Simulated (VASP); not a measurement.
# SnO2 (I4_1/amd) in VASP: further runs, part 2 of 2

VASP 6.6.1. The steps go on from the part before.

### 3 Single point, LDA

This run uses another cell than the first one, of 13.36 Å³/atom.

INCAR

```
SYSTEM = SnO2
PREC = Accurate
ENCUT = 520
EDIFF = 1E-6
ISMEAR = 0
SIGMA = 0.1
LREAL = .FALSE.
LASPH = .TRUE.
NELM = 80
ALGO = Normal
ISIF = 2
LWAVE = .FALSE.
LCHARG = .FALSE.
NBANDS = 35
```

KPOINTS

```
Automatic mesh
0
G
  8 8 8
  0 0 0
```

POSCAR

```
SnO2
1.0
   -1.9833471132      1.9833471132      5.0949791853
    1.9833471132     -1.9833471132      5.0949791853
    1.9833471132      1.9833471132     -5.0949791853
Sn O
2 4
Direct
    0.0000000000      0.0000000000      0.0000000000
    0.7500000000      0.2500000000      0.5000000000
    0.7970661505      0.7970661505      0.0000000000
    0.2029338495      0.2029338495      0.0000000000
    0.9529338495      0.4529338495      0.5000000000
    0.5470661505      0.0470661505      0.5000000000
```

Potentials or basis: VASP PAW LDA potentials, release 64 (Sn_d, O).

The run is started by

```bash
> cat potpaw_LDA.64/Sn_d/POTCAR potpaw_LDA.64/O/POTCAR > POTCAR
> mpirun -np 1 vasp_std > vasp.out
```

It took 4.8 min on 1 thread of AMD EPYC 7R13 (Zen 3), shared host; peak memory 0.3 GiB.

Results (log left out):

* Free energy: -41.7339 eV
* Pressure: 1.3 GPa
* Largest force: 0.032 eV/Å
* Band gap on the k mesh: 1.78 eV (least direct gap 2.17 eV)

Forces in eV/Å, atoms in the order of the input:
```
Sn   0.000  0.000  0.000
Sn   0.000  0.000  0.000
O    0.000  0.000 -0.032
O    0.000  0.000  0.032
O    0.000  0.000  0.032
O    0.000  0.000 -0.032
```

Levels at points of the mesh, in eV from the valence-band top:
| k point | band 24 | band 25 | band 26 | band 27 | band 28 | band 29 |
| --- | --- | --- | --- | --- | --- | --- |
| (0.00, 0.00, 0.00) | -0.69 | -0.40 | -0.40 | 1.78 | 5.71 | 9.11 |
| (0.50, 0.00, 0.00) | -0.78 | -0.59 | -0.38 | 5.09 | 6.30 | 7.87 |
| (0.50, 0.50, 0.00) | -0.82 | -0.05 | -0.05 | 7.43 | 7.43 | 7.65 |
| (0.50, 0.50, 0.50) | -1.05 | -0.29 | -0.29 | 4.42 | 4.42 | 7.44 |

Caveat: spin-orbit coupling is left out, which moves the levels of the heavy elements.

### 4 Single point, LDA

This run uses another cell than the first one, of 13.39 Å³/atom.

INCAR

```
PREC = Accurate ; ENCUT = 520
EDIFF = 1E-6 ; ISMEAR = 0
SIGMA = 0.02 ; LREAL = F
LASPH = T ; NELM = 60
ALGO = Normal ; ISIF = 2
LWAVE = F ; LCHARG = F
NBANDS = 35
```

KPOINTS

```
regular mesh
0
Gamma
  10 10 10
```

POSCAR

```
SnO2
1.0
   -1.9856505182      1.9856505182      5.0921977199
    1.9856505182     -1.9856505182      5.0921977199
    1.9856505182      1.9856505182     -5.0921977199
Sn O
2 4
Direct
    0.0000000000      0.0000000000      0.0000000000
    0.7500000000      0.2500000000      0.5000000000
    0.7970141439      0.7970141439      0.0000000000
    0.2029858561      0.2029858561      0.0000000000
    0.9529858561      0.4529858561      0.5000000000
    0.5470141439      0.0470141439      0.5000000000
```

Potentials or basis: VASP PAW LDA potentials, release 64 (Sn_d, O).

The run is started by

```bash
> cat potpaw_LDA.64/Sn_d/POTCAR potpaw_LDA.64/O/POTCAR > POTCAR
> mpirun -np 1 vasp_std > vasp.out
```

OUTCAR:

```text
PREC = Accurate
   ENCUT = 520
   EDIFF = 1E-6
   ISMEAR = 0
   LREAL = F
   LASPH = T
   NELM = 60
   ISIF = 2

 ion  position               nearest neighbor table
   1  0.000  0.000  0.000-   6 2.04   5 2.04   6 2.04   5 2.04   4 2.07   3 2.07   2 3.23   2 3.23
                             2 3.23   2 3.23
   2  0.750  0.250  0.500-   3 2.04   4 2.04   3 2.04   4 2.04   5 2.07   6 2.07   1 3.23   1 3.23
                             1 3.23   1 3.23
   3  0.797  0.797  0.000-   2 2.04   2 2.04   1 2.07
   4  0.203  0.203  0.000-   2 2.04   2 2.04   1 2.07
   5  0.953  0.453  0.500-   1 2.04   1 2.04   2 2.07
[... 1124 lines left out ...]
  Total        0.4216462      0.4216462      0.5455798      0.0000000      0.0000000      0.0000000
  in kB        8.4117800      8.4117800     10.8842367      0.0000000      0.0000000      0.0000000
  external PRESSURE =       9.2359322 kB  Pullay stress =       0.0000000 kB

 VOLUME and BASIS-vectors are now :
 -----------------------------------------------------------------------------
  energy-cutoff  :      520.00
  volume of cell :       80.31
      direct lattice vectors                 reciprocal lattice vectors
    -1.985650518  1.985650518  5.092197720     0.000000000  0.251806647  0.098189432
     1.985650518 -1.985650518  5.092197720     0.251806647  0.000000000  0.098189432
     1.985650518  1.985650518 -5.092197720     0.251806647  0.251806647  0.000000000

 POSITION                                       TOTAL-FORCE (eV/Angst)
 -----------------------------------------------------------------------------------
      0.00000      0.00000      0.00000         0.000000      0.000000      0.000000
      0.00000      1.98565      2.54610         0.000000      0.000000      0.000000
      0.00000      0.00000      8.11711         0.000000     -0.000000     -0.033841
      0.00000      0.00000      2.06729         0.000000     -0.000000      0.033841
      0.00000      1.98565      4.61339        -0.000000      0.000000      0.033841
      0.00000      1.98565      0.47881        -0.000000      0.000000     -0.033841
 -----------------------------------------------------------------------------------
    total drift:                               -0.000000     -0.000000      0.000000

  FREE ENERGIE OF THE ION-ELECTRON SYSTEM (eV)
  ---------------------------------------------------
  free  energy   TOTEN  =       -41.7351210859 eV

  energy  without entropy=      -41.7351210859  energy(sigma->0) =      -41.73512109
```

Wall time 8.8 min (1 thread of AMD EPYC 7R13 (Zen 3), shared host); peak memory 0.37 GiB.

Results:

```yaml
Free_energy: -41.7351 eV
Pressure: 0.9 GPa
Largest_force: 0.034 eV/Å
Band_gap_on_the_k_mesh: 1.76 eV (least direct gap 2.16 eV)
```

Forces in eV/Å, atoms in the order of the input:
```
Sn   0.000  0.000  0.000
Sn   0.000  0.000  0.000
O    0.000  0.000 -0.034
O    0.000  0.000  0.034
O    0.000  0.000  0.034
O    0.000  0.000 -0.034
```

Levels at points of the mesh, in eV from the valence-band top:
```
           k point  band 23  band 24  band 25  band 26  band 27  band 28  band 29  band 30
(0.00, 0.00, 0.00)    -0.68    -0.68    -0.39    -0.39     1.76     5.69     9.11     9.68
(0.50, 0.00, 0.00)    -0.79    -0.77    -0.58    -0.37     5.07     6.29     7.87     8.58
(0.50, 0.50, 0.00)    -0.81    -0.81    -0.04    -0.04     7.41     7.41     7.64     7.64
(0.50, 0.50, 0.50)    -1.05    -1.05    -0.28    -0.28     4.41     4.41     7.44     7.44
```

Caveat: spin-orbit coupling is left out, which moves the levels of the heavy elements.

### 5 Summary

| cell | k mesh | smearing | gap on the mesh (eV) | pressure (GPa) | largest force (eV/Å) |
| --- | --- | --- | --- | --- | --- |
| a = 5.533 Å, angles 141.3, 141.3, 55.9°, 6 atoms, atomic positions A | 8 × 8 × 8 | gaussian 0.1 eV | 3.78 | 61.9 | 1.13 |
| a = 5.816 Å, angles 140.1, 140.1, 57.7°, 6 atoms, atomic positions B | 8 × 8 × 8 | gaussian 0.1 eV | 1.78 | 1.3 | 0.03 |
| a = 5.815 Å, angles 140.1, 140.1, 57.7°, 6 atoms, atomic positions B | 10 × 10 × 10 | gaussian 0.02 eV | 1.76 | 0.9 | 0.03 |

Alike in all rows: task single point; level LDA; potentials or basis VASP PAW LDA potentials, release 64 (Sn_d, O); no spin polarisation; cutoff (eV) 520.

Caveats: spin-orbit coupling is left out, which moves the levels of the heavy elements; the cell stands under pressure (at least some runs); forces of over 1 eV/Å act on the atoms, so gaps and moduli don't describe the material at rest (at least some runs).

Total energies depend on the potentials used, so only differences within one code and one set of settings carry meaning.
